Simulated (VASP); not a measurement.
# Cu (Im-3m) in VASP: a series of runs

The runs below take Cu through single point, with LDA.

Everything below comes from runs of VASP 6.6.1. Logs are shortened: lines on timing, memory, paths and dates and some standing lists are left out, and cuts for length are marked.

## Step 1: The cell of the first run

Symmetry: Im-3m, No. 229, cubic system. The conventional cell has a = 2.422 Å, b = 2.422 Å, c = 2.422 Å, α = 90.00°, β = 90.00°, γ = 90.00°. Within 2.8 Å of Cu (site symmetry m-3m) lie 14 Cu at 2.10 to 2.42 Å.

This isn't the form of Cu at room conditions, which is fcc.

## Step 2: Single point, LDA (7.11 Å³/atom)

INCAR reads:

```
PREC = Accurate ; ENCUT = 600
EDIFF = 1E-6 ; ISMEAR = -1
SIGMA = 0.08 ; LREAL = False
LASPH = True ; NELM = 120
ALGO = Normal ; ISIF = 2
LWAVE = False ; LCHARG = False
NBANDS = 12 ; GGA_COMPAT = False
```

KPOINTS reads:

```
regular mesh
0
Gamma
  19 19 19
```

POSCAR reads:

```
Cu
1.0
   -1.2111189581      1.2111189581      1.2111189581
    1.2111189581     -1.2111189581      1.2111189581
    1.2111189581      1.2111189581     -1.2111189581
Cu
1
Direct
    0.0000000000      0.0000000000      0.0000000000
```

Potentials or basis: VASP PAW LDA potentials, release 64 (Cu).

Started as:

```bash
$ cat potpaw_LDA.64/Cu/POTCAR > POTCAR
$ mpirun -np 1 vasp_std > vasp.out
```

OUTCAR:

```text
PREC = Accurate
   ENCUT = 600
   EDIFF = 1E-6
   ISMEAR = -1
   LREAL = False
   LASPH = True
   NELM = 120
   ISIF = 2

 ion  position               nearest neighbor table
   1  0.000  0.000  0.000-

  LATTYP: Found a body centered cubic cell.
 ALAT       =     2.4222379162

  Lattice vectors:

 A1 = (  -1.2111189581,   1.2111189581,   1.2111189581)
 A2 = (   1.2111189581,  -1.2111189581,   1.2111189581)
 A3 = (   1.2111189581,   1.2111189581,  -1.2111189581)

Analysis of symmetry for initial positions (statically):
=====================================================================
 Subroutine PRICEL returns:
 Original cell was already a primitive cell.

 Routine SETGRP: Setting up the symmetry group for a
 body centered cubic supercell.

 Subroutine GETGRP returns: Found 48 space group operations
 (whereof 48 operations were pure point group operations)
 out of a pool of 48 trial point group operations.

The static configuration has the point symmetry O_h .

Analysis of symmetry for dynamics (positions and initial velocities):
=====================================================================
 Subroutine PRICEL returns:
 Original cell was already a primitive cell.

 Routine SETGRP: Setting up the symmetry group for a
 body centered cubic supercell.

 Subroutine GETGRP returns: Found 48 space group operations
 (whereof 48 operations were pure point group operations)
 out of a pool of 48 trial point group operations.

The dynamic configuration has the point symmetry O_h .

 Subroutine INISYM returns: Found 48 space group operations
 (whereof 48 operations are pure point group operations),
 and found     1 'primitive' translations

----------------------------------------------------------------------------------------

                                     Primitive cell

  volume of cell :       7.1059

  direct lattice vectors                    reciprocal lattice vectors
    -1.211118958  1.211118958  1.211118958     0.000000000  0.412841362  0.412841362
     1.211118958 -1.211118958  1.211118958     0.412841362  0.000000000  0.412841362
     1.211118958  1.211118958 -1.211118958     0.412841362  0.412841362  0.000000000

  length of vectors
     2.097719569  2.097719569  2.097719569     0.583845853  0.583845853  0.583845853

  position of ions in fractional coordinates (direct lattice)
     0.000000000  0.000000000  0.000000000

  ion indices of the primitive-cell ions
   primitive index   ion index
                 1           1

----------------------------------------------------------------------------------------

 KPOINTS: regular mesh

Automatic generation of k-mesh.
 Grid dimensions read from file:
 generate k-points for:   19   19   19

 Generating k-lattice:

  Cartesian coordinates                     Fractional coordinates (reciprocal lattice)
     0.000000000  0.021728493  0.021728493     0.052631579  0.000000000  0.000000000
     0.021728493  0.000000000  0.021728493     0.000000000  0.052631579  0.000000000
     0.021728493  0.021728493  0.000000000     0.000000000  0.000000000  0.052631579

  Length of vectors
     0.030728729  0.030728729  0.030728729

  Shift w.r.t. Gamma in fractional coordinates (k-lattice)
     0.000000000  0.000000000  0.000000000

 Subroutine IBZKPT returns following result:
 ===========================================

 Found    220 irreducible k-points:

 Following reciprocal coordinates:
            Coordinates               Weight
  0.000000  0.000000  0.000000      1.000000
  0.052632  0.000000  0.000000     12.000000
  0.105263  0.000000  0.000000     12.000000
  0.157895  0.000000  0.000000     12.000000
  0.210526  0.000000  0.000000     12.000000
  0.263158  0.000000  0.000000     12.000000
[... 16 lines left out ...]
  0.263158  0.105263  0.000000     48.000000
  0.315789  0.105263 -0.000000     48.000000
 [... further k-points ...]
   k-points           NKPTS =    220   k-points in BZ     NKDIM =    220   number of bands    NBANDS=     12
   number of dos      NEDOS =    301   number of ions     NIONS =      1
   total plane-waves  NPLWV =   5832
   dimension x,y,z NGX =    18 NGY =   18 NGZ =   18
   dimension x,y,z NGXF=    36 NGYF=   36 NGZF=   36
   ions per type =               1
   NGX,Y,Z   is equivalent  to a cutoff of  14.27, 14.27, 14.27 a.u.
   NGXF,Y,Z  is equivalent  to a cutoff of  28.53, 28.53, 28.53 a.u.
 SYSTEM =  unknown system
   PREC   = accura    normal or accurate (medium, high low for compatibility)
   ISTART =      0    job   : 0-new  1-cont  2-samecut
   ICHARG =      2    charge: 1-file 2-atom 10-const
   ISPIN  =      1    spin polarized calculation?
   LNONCOLLINEAR =      F non collinear calculations
   LSORBIT =      F    spin-orbit coupling
   LASPH  =      T    aspherical Exc in radial PAW
   ENCUT  =  600.0 eV  44.10 Ry    6.64 a.u.   4.19  4.19  4.19*2*pi/ulx,y,z
   NELM   =    120;   NELMIN=  2; NELMDL= -5     # of ELM steps
   EDIFF  = 0.1E-05   stopping-criterion for ELM
   LREAL  =      F    real-space projection
   EDIFFG = 0.1E-04   stopping-criterion for IOM
   NSW    =      0    number of steps for IOM
   IBRION =     -1    ionic relax: 0-MD 1-quasi-New 2-CG
   NFREE  =      0    steps in history (QN), initial steepest desc. (CG)
   ISIF   =      2    stress and relaxation
   ISYM   =      2    0-nonsym 1-usesym 2-fastsym
   POTIM  = 0.5000    time-step for ionic-motion
   TEBEG  =    0.0;   TEEND  =   0.0 temperature during run
   PSTRESS=    0.0 pullay stress
   NELECT =      11.0000    total number of electrons
   NUPDOWN=      -1.0000    fix difference up-down
   EMIN   =  10.00;   EMAX   =-10.00  energy-range for DOS
   EFERMI =   0.00;   METHOD = LEGACY
   ISMEAR =    -1;   SIGMA  =   0.08  broadening in eV -4-tet -1-fermi 0-gaus
   EFERMI_NEDOS =   21; number of points for ismear=-14 and -15
   IALGO  =     38    algorithm
   IMIX   =      4    mixing-type and parameters
     AMIX     =   0.40;   BMIX     =  1.00
     AMIX_MAG =   1.60;   BMIX_MAG =  1.00
  volume/ion in A,a.u.               =       7.11        47.95
  Fermi-wavevector in a.u.,A,eV,Ry     =   1.893792  3.578748 48.796585  3.586448
  Thomas-Fermi vector in A             =   2.934405
   LORBIT       =      0    0 simple, 1 ext, 2 COOP (PROOUT), +10 PAW based schemes
   GGA     = CA    functional components
   LHFCALC =     F    Hartree Fock is set to
   AEXX    =    0.0000 exact exchange contribution
   IVDW    =     0    specifies the selected vdW correction
   LEPSILON=     F    determine dielectric tensor
   LRPA    =     F    only Hartree local field effects (RPA)
 non-spin polarized calculation
  energy-cutoff  :      600.00
  volume of cell :        7.11
 maximum number of plane-waves:       247
 NGX is ok and might be reduce to    18

 number of electron      10.9999992 magnetization

 Free energy of the ion-electron system (eV)
  ---------------------------------------------------
  ext. energy  EPLUGINS =         0.00000000
  ---------------------------------------------------
  free energy    TOTEN  =        -2.82211993 eV

  energy without entropy =       -2.81738128  energy(sigma->0) =       -2.81975060

 E-fermi :  16.0007     XC(G=0): -16.3598

 val. band max:       15.9754222768   @ k =  -0.4737   0.4737   0.1053
 cond. band min:      16.0816916405   @ k =   0.4211   0.1053   0.0000
 fundamental gap:      0.1062693637
 Fermi energy:        16.0006783316

 k-point     1 :       0.0000    0.0000    0.0000
  band No.  band energies     occupation
      1       1.8617      2.00000
      2      10.4019      2.00000
      3      10.4019      2.00000
      4      10.4019      2.00000
      5      12.5492      2.00000
      6      12.5492      2.00000
      7      45.4873      0.00000
      8      45.4873      0.00000
      9      45.4873      0.00000
     10      53.5785      0.00000
     11      53.5785      0.00000
     12      56.9940      0.00000

 k-point     2 :       0.0526    0.0000    0.0000
  band No.  band energies     occupation
      1       2.0182      2.00000
      2      10.3556      2.00000
      3      10.3973      2.00000
      4      10.4887      2.00000
      5      12.5002      2.00000
      6      12.5526      2.00000
      7      44.6530      0.00000
      8      45.3325      0.00000
      9      45.4439      0.00000
     10      52.9801      0.00000
     11      54.1015      0.00000
     12      55.0410      0.00000

 k-point     3 :       0.1053    0.0000    0.0000
  band No.  band energies     occupation
      1       2.4789      2.00000
      2      10.2232      2.00000
      3      10.3737      2.00000
      4      10.7435      2.00000
      5      12.3798      2.00000
      6      12.5639      2.00000
      7      42.5914      0.00000
      8      44.7540      0.00000
      9      45.3297      0.00000
     10      52.2963      0.00000
     11      52.5592      0.00000
     12      53.2408      0.00000
[... 286 lines left out ...]
 k-point    23 :       0.2632    0.1053    0.0000
  band No.  band energies     occupation
      1       6.4095      2.00000
      2       9.2918      2.00000
      3      10.0714      2.00000
      4      12.1963      2.00000
      5      12.8363      2.00000
      6      13.5296      2.00000
      7      30.9487      0.00000
      8      36.9467      0.00000
      9      42.1733      0.00000
     10      46.4867      0.00000
     11      53.1069      0.00000
     12      55.1239      0.00000

 k-point    24 :       0.3158    0.1053   -0.0000
  band No.  band energies     occupation
      1       6.8697      2.00000
      2       9.0975      2.00000
      3      10.6166      2.00000
      4      12.3353      2.00000
      5      12.9443      2.00000
      6      14.3779      2.00000
      7      28.1066      0.00000
      8      36.0508      0.00000
      9      40.9229      0.00000
     10      46.4197      0.00000
     11      53.2189      0.00000
     12      55.9164      0.00000

 [... further k-points ...]

------------------------ aborting loop because EDIFF is reached ----------------------------------------

  FORCE on cell =-STRESS in cart. coord.  units (eV):
  Direction    XX          YY          ZZ          XY          YZ          ZX
  --------------------------------------------------------------------------------------
  -------------------------------------------------------------------------------------
  Total       10.3888634     10.3888634     10.3888634      0.0000000      0.0000000      0.0000000
  in kB     2342.3846930   2342.3846930   2342.3846930      0.0000000      0.0000000      0.0000000
  external PRESSURE =    2342.3846930 kB  Pullay stress =       0.0000000 kB

 VOLUME and BASIS-vectors are now :
 -----------------------------------------------------------------------------
  energy-cutoff  :      600.00
  volume of cell :        7.11
      direct lattice vectors                 reciprocal lattice vectors
    -1.211118958  1.211118958  1.211118958     0.000000000  0.412841362  0.412841362
     1.211118958 -1.211118958  1.211118958     0.412841362  0.000000000  0.412841362
     1.211118958  1.211118958 -1.211118958     0.412841362  0.412841362  0.000000000

 POSITION                                       TOTAL-FORCE (eV/Angst)
 -----------------------------------------------------------------------------------
      0.00000      0.00000      0.00000        -0.000000     -0.000000     -0.000000
 -----------------------------------------------------------------------------------
    total drift:                                0.000000     -0.000000      0.000000

  FREE ENERGIE OF THE ION-ELECTRON SYSTEM (eV)
  ---------------------------------------------------
  free  energy   TOTEN  =        -2.8221199285 eV

  energy  without entropy=       -2.8173812804  energy(sigma->0) =       -2.81975060
```

It took 23 s on 1 thread of AMD EPYC (Zen 3), shared host; peak memory 0.1 GiB.

What came out:

```
Free energy            : -2.8221 eV
Pressure               : 234.2 GPa
Band gap on the k mesh : zero (an odd number of electrons rules out a gap without spin polarisation)
```

Caveat: the cell stands under pressure.

## Step 3: Single point, LDA (10.93 Å³/atom)

This run uses another cell than the first one, of 10.93 Å³/atom.

INCAR reads:

```
PREC = Accurate
ENCUT = 600
EDIFF = 1E-6
ISMEAR = -1
SIGMA = 0.08
LREAL = F
LASPH = T
NELM = 120
ALGO = Normal
ISIF = 2
LWAVE = F
LCHARG = F
NBANDS = 12
GGA_COMPAT = F
```

KPOINTS reads:

```
Automatic mesh
0
Gamma
  19 19 19
```

POSCAR reads:

```
Cu
1.0
   -1.3981347074      1.3981347074      1.3981347074
    1.3981347074     -1.3981347074      1.3981347074
    1.3981347074      1.3981347074     -1.3981347074
Cu
1
Direct
    0.0000000000      0.0000000000      0.0000000000
```

Potentials or basis: VASP PAW LDA potentials, release 64 (Cu).

Started as:

```bash
$ cat potpaw_LDA.64/Cu/POTCAR > POTCAR
$ mpirun -np 1 vasp_std > vasp.out
```

Run time: 26 s. Hardware: 1 thread of Intel Xeon 8481C, shared host; peak memory 0.14 GiB.

It converged, with:

```yaml
Free_energy: -4.6732 eV
Pressure: 0.9 GPa
Band_gap_on_the_k_mesh: zero (an odd number of electrons rules out a gap without spin polarisation)
```

Levels at points of the mesh, in eV from the Fermi level:
```csv
k point,band 3,band 4,band 5,band 6,band 7,band 8
"(0.00, 0.00, 0.00)",-3.39,-3.39,-2.24,-2.24,25.89,25.89
```

The gap in the log of VASP goes by the Fermi energy; the results here count the filled bands.